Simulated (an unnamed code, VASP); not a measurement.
# TiH4 in VASP and in the unnamed code

```
Ti H
1.0
     3.00392    0.00000    0.00000
     0.05398    5.12471    0.00000
     0.08309    0.07504    5.26167
Ti H
2 8
Direct
  0.02059 0.46779 0.00480
  0.51814 0.47257 0.48963
  0.08756 0.83793 0.95744
  0.56086 0.85212 0.46339
  0.83280 0.82535 0.01943
  0.39573 0.83510 0.58465
  0.52311 0.51383 0.82606
  0.01781 0.60732 0.32632
  0.02258 0.29559 0.65474
  0.52082 0.29239 0.17352
```

Change from the starting cell: the structure that the rattled cell fell into.

Alike in both runs: task relaxation of cell and atoms; functional PBE; k mesh 6 × 4 × 4; occupations gaussian, width 0.1 eV; no spin polarisation.

|  | VASP | unnamed code |
| --- | --- | --- |
| version | VASP 6.6.1 | unnamed code |
| potentials or method | VASP PAW PBE potentials, release 64 (Ti_sv, H) | scalar-relativistic, plane waves, PAW |
| plane-wave cutoff (eV) | 600 | 420 |
| valence electrons in the cell | 32 | 32 |

The unnamed code gave:

| Property | Result |
| --- | --- |
| gap on the k mesh at the Fermi level, each at its own relaxed structure (eV) | none |
| relaxed volume (Å³/atom) | 8.48 |
| relaxed length of the cell vector where the two differ most in proportion (Å) | 5.505 |

Problem. Estimate VASP's values.

Solution. gap on the k mesh at the Fermi level, each at its own relaxed structure (eV): none; relaxed volume (Å³/atom): 8.45; relaxed length of the cell vector where the two differ most in proportion (Å): 5.482.

A gap of «none» marks a metal or a gap that the smearing closes.

Cost of the runs:

- unnamed code: 53 s of wall time on 1 thread of an Arm Neoverse V2, started by `dft run input.yaml --threads 1 --pin off --max-ram 2048MiB --backend cpu --events-out ev --progress --plain --runs-dir out`.

Each time is that of a single run on a shared host, so it is rough. The unnamed code's time covers its whole relaxation, of 6 steps. The unnamed code was a development build. These times show the scale of the cost.
